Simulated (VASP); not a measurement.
Write the native input for VASP 6.6.1 that does the following.

- Task: single point
- Functional: PBE
- Potentials or basis: VASP PAW PBE potentials, release 64 (Lu, K_sv, S)
- Cutoff: 520 eV
- k mesh: 2 × 2 × 2
- Occupations: methfessel-paxton, width 0.15 eV
- Spin: no spin polarisation
- Dipole correction: no
- Further INCAR settings: ALGO = Normal; EDIFF = 1e-06; NBANDS = 102

The structure of K4Lu4S7 (a cell with a defect) lies in POSCAR:

```
K4Lu4S7
1.0
    7.9497872500      0.0000000000      0.0000000000
   -3.9748936300      6.8847177200      0.0000000000
   -1.9874468100      1.1474529500      7.3381270000
Lu K S
4 4 7
Direct
    0.2819969531      0.2765521722      0.4722462558
    0.2810700057      0.7715578588      0.4609574078
    0.7844209880      0.2424098522      0.5242050185
    0.7887331695      0.7820300312      0.5211010930
   -0.0943503674     -0.0783585668      0.0444241426
   -0.0041267858      0.5031682552      0.0081524890
    0.4625842075      0.0090751403     -0.0343846597
    0.4285821642      0.4535922909     -0.0417541152
    0.4142758548      0.1299865842      0.3001474354
    0.0833662475      1.1140993195      0.7277088554
    0.4205828069      0.6408819326      0.2843086526
    0.6383802025      0.3987149967      0.6990995114
    0.8945556883      0.1326353422      0.2919841807
    0.5914247709      0.8645981554      0.7040094836
    0.9049191229      0.6079420896      0.3416561202
```

These files were run (other wordings do the same):

INCAR

```
PREC = Accurate
ENCUT = 520
EDIFF = 1E-6
ISMEAR = 1
SIGMA = 0.15
LREAL = F
LASPH = T
NELM = 120
ALGO = Normal
ISIF = 2
LWAVE = F
LCHARG = F
GGA = PE
NBANDS = 102
GGA_COMPAT = F
```

KPOINTS

```
regular mesh
0
Gamma
  2 2 2
```

Potentials or basis: VASP PAW PBE potentials, release 64 (Lu, K_sv, S).

The run is started by

```bash
$ cat potpaw_PBE.64/Lu/POTCAR potpaw_PBE.64/K_sv/POTCAR potpaw_PBE.64/S/POTCAR > POTCAR
$ mpirun -np 1 vasp_std > vasp.out
```

Results of the run:

```yaml
Pressure: 0.5 GPa
Largest_force: 0.038 eV/Å
Band_gap_on_the_k_mesh: 0.09 eV
```

Caveat: the k points lie up to 0.46 Å⁻¹ apart; spin-orbit coupling is left out, which moves the levels of the heavy elements.

It took 27 min on 1 thread of Intel Xeon 8259CL, on a shared host, peak memory 0.62 GiB.
